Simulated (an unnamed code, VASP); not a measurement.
Two plane-wave programs on Au

```xyz
2
Lattice="-3.1844 3.6250 1.4436 3.6250 -3.1844 1.4436 2.0871 2.0871 -0.6366" Properties=species:S:1:pos:R:3 pbc="T T T"
Au    3.5737   -3.1331    1.4436
Au   -0.3872    2.9149    1.1252
```

Alike in both runs: task single point; functional revPBE; k mesh 13 × 13 × 12; occupations fermi-dirac, width 0.1 eV; no spin polarisation.

|  | VASP | unnamed code |
| --- | --- | --- |
| version | VASP 6.6.1 | unnamed code |
| potentials or method | VASP PAW PBE potentials, release 64 (Au) | plane waves (420 eV) with PAW, scalar-relativistic |
| plane-wave cutoff (eV) | 520 | 420 |
| valence electrons in the cell | 22 | 38 |

|  | VASP | unnamed code | unnamed code less VASP |
| --- | --- | --- | --- |
| pressure (GPa) | -9.4 | -9.3 | +0.08 |
| traceless stress, the component that is largest in VASP (GPa) | 0.88 | 0.87 | -0.008 |

VASP's potentials were made for PBE, not for revPBE. The functional is the same, so the differences come from potentials, cutoffs and numerics. VASP's potentials hold 22 valence electrons a cell and the unnamed code's 38, so a difference there can come from the potentials and not from the codes.

Spin-orbit coupling is off throughout.

Run times:

|  | VASP | unnamed code |
| --- | --- | --- |
| wall time | not given | 11 s |
| run on | 1 core | 2 threads |
| processor | Intel Xeon 8259CL | Arm Neoverse V2 |
| launch command | `mpirun -np 1 vasp_std > vasp.out` | not recorded |

Each time is that of a single run on a shared host, so it is rough. A time includes anything else that the run computed. The unnamed code was a development build.
